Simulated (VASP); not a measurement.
NiO: single point with PBE

Crystal: NiO.

```
Ni O
1.0
     2.83023    0.00000    0.00000
     0.00000    2.83023    0.00000
     0.00000    0.00000    5.00974
Ni O
2 2
Cartesian
  0.0000 1.4151 2.5049
  1.4151 0.0000 0.0000
  0.0000 0.0000 1.2524
  0.0000 0.0000 3.7573
```

```
Program             : VASP 6.6.1
Task                : single point
Functional          : PBE
Potentials or basis : VASP PAW PBE potentials, release 64 (Ni, O)
Cutoff              : 520 eV
k mesh              : 16 × 16 × 10
Occupations         : gaussian, width 0.1 eV
Spin                : no spin polarisation
```

* Pressure: 0.6 GPa
* Band gap on the k mesh: zero (bands 16 and 17 overlap by 0.35 eV)

Stress tensor (GPa, compression positive):
```
0.42 0.00 0.00
0.00 0.42 0.00
0.00 0.00 0.87
```

Levels at points of the mesh, in eV from the Fermi level:
| k point | band 13 | band 14 | band 15 | band 16 | band 17 | band 18 | band 19 | band 20 |
| --- | --- | --- | --- | --- | --- | --- | --- | --- |
| (0.00, 0.00, 0.00) | -1.29 | -1.19 | -1.07 | -1.06 | 1.53 | 1.53 | 2.73 | 6.61 |
| (0.50, 0.00, 0.00) | -1.26 | -0.86 | -0.60 | -0.15 | 1.00 | 1.18 | 4.27 | 7.00 |
| (0.50, 0.50, 0.00) | -1.45 | -1.23 | -0.52 | 0.21 | 0.21 | 1.94 | 2.46 | 8.18 |
| (0.00, 0.00, 0.50) | -1.13 | -1.13 | -0.54 | -0.54 | 0.84 | 0.84 | 4.56 | 4.56 |
| (0.50, 0.00, 0.50) | -1.50 | -1.15 | -0.94 | -0.38 | 0.94 | 1.57 | 4.72 | 7.13 |
| (0.50, 0.50, 0.50) | -1.03 | -1.03 | 0.00 | 0.00 | 0.45 | 0.45 | 4.67 | 4.67 |

Run time: 3.1 min on 1 thread of Intel(R) Xeon(R) Platinum 8259CL CPU @ 2.50GHz (Skylake/Cascade Lake) (shared host), peak memory 0.33 GiB.

Caveat: the run has no spin polarisation; semilocal functionals often make such compounds metallic where correlation or magnetic order opens a gap, which also shifts bond lengths. Spin polarisation is off, so any magnetic state and its effect on volume and gap are missing.
